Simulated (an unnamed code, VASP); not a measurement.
**One calculation of Te2Mo2Pt, two programs**

```
Te Mo Pt
1.0
     3.21257    0.00000    0.00000
    -1.60629    2.78217    0.00000
     0.00000    0.00000   12.46720
Te Mo Pt
2 2 1
Direct
  0.66667 0.33333 0.32549
  0.33333 0.66667 0.67451
  0.33333 0.66667 0.16819
  0.66667 0.33333 0.83181
  0.00000 0.00000 0.00000
```

Alike in both runs: functional PBE; k mesh 12 × 12 × 4; occupations gaussian, width 0.1 eV; no spin polarisation.

The unnamed code relaxed the structure, and its values are those at the end. VASP's run is a single point on that final structure, the one shown.

```csv
,VASP,unnamed code
version,VASP 6.6.1,unnamed code
potentials or method,"VASP PAW PBE potentials, release 64 (Te, Mo_sv, Pt)","scalar-relativistic, plane waves, PAW"
plane-wave cutoff (eV),520,420
valence electrons in the cell,50,78
```

|  | VASP | unnamed code | unnamed code less VASP |
| --- | --- | --- | --- |
| gap on the k mesh at the Fermi level (eV) | none | none | - |
| pressure (GPa) | 0.0 | 0.0 | +0.01 |
| rms of the force components (eV/Å) | 0.004 | 0.000 | -0.0041 |

A gap of «none» marks a metal or a gap that the smearing closes. VASP's potentials hold 50 valence electrons a cell and the unnamed code's 78, so a difference there can come from the potentials and not from the codes.

Neither program's run includes spin-orbit coupling.

Time and hardware:

- unnamed code: 60 s of wall time on 1 thread of an Intel Xeon 6975P-C (Granite Rapids), started by `dft run input.yaml --threads 1 --pin off --max-ram 2560MiB --backend cpu --events-out ev --progress --plain --runs-dir out`.

Each run was timed once on a host shared with other jobs, which can slow it. The unnamed code's time covers its whole relaxation, of 7 steps. The unnamed code was a development build. These times show the scale of the cost.
